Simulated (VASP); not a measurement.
## GeN: single point with PBE

The system is GeN.

```xyz
8
Lattice="3.0819 0.0000 0.0000 -1.5410 2.6690 0.0000 0.0000 0.0000 14.7584" Properties=species:S:1:pos:R:3 pbc="T T T"
Ge    0.0000    1.7793    4.9701
Ge    0.0000    1.7793    2.4091
Ge    1.5410    0.8897   12.3493
Ge    1.5410    0.8897    9.7883
N     1.5410    0.8897    5.6201
N     1.5410    0.8897    1.7591
N     0.0000    1.7793   12.9993
N     0.0000    1.7793    9.1383
```

- Program: VASP 6.6.1
- Task: single point
- Functional: PBE
- Potentials or basis: VASP PAW PBE potentials, release 64 (Ge_d, N)
- Cutoff: 600 eV
- k mesh: 6 × 6 × 1
- Occupations: gaussian, width 0.1 eV
- Spin: no spin polarisation
- Dipole correction: no
- Further INCAR settings: ALGO = Normal; EDIFF = 1e-06; NBANDS = 48

```
Pressure               : -0.3 GPa
Largest force          : 0.032 eV/Å
Band gap on the k mesh : 0.90 eV (least direct gap 1.19 eV)
```

Forces in eV/Å, atoms in the order of the input:
```
Ge   0.000  0.000  0.027
Ge   0.000  0.000 -0.027
Ge   0.000  0.000  0.027
Ge   0.000  0.000 -0.027
N    0.000  0.000 -0.032
N    0.000  0.000  0.032
N    0.000  0.000 -0.032
N    0.000  0.000  0.032
```

Stress tensor (GPa, compression positive):
```
-0.42  0.00  0.00
 0.00 -0.42  0.00
 0.00  0.00 -0.21
```

Levels at points of the mesh, in eV from the valence-band top:
| k point | band 35 | band 36 | band 37 | band 38 | band 39 | band 40 | band 41 | band 42 |
| --- | --- | --- | --- | --- | --- | --- | --- | --- |
| (0.00, 0.00, 0.00) | -2.33 | -2.33 | -1.07 | -0.29 | 0.90 | 1.32 | 3.49 | 3.56 |
| (0.50, 0.00, 0.00) | -2.26 | -2.09 | -1.98 | -1.82 | 1.45 | 1.65 | 2.87 | 2.98 |

Wall time 2.2 min on 1 thread of Intel Xeon 8481C (shared host), peak memory 0.29 GiB.

Caveat: the k points lie up to 0.43 Å⁻¹ apart. A k mesh can miss the band edges.
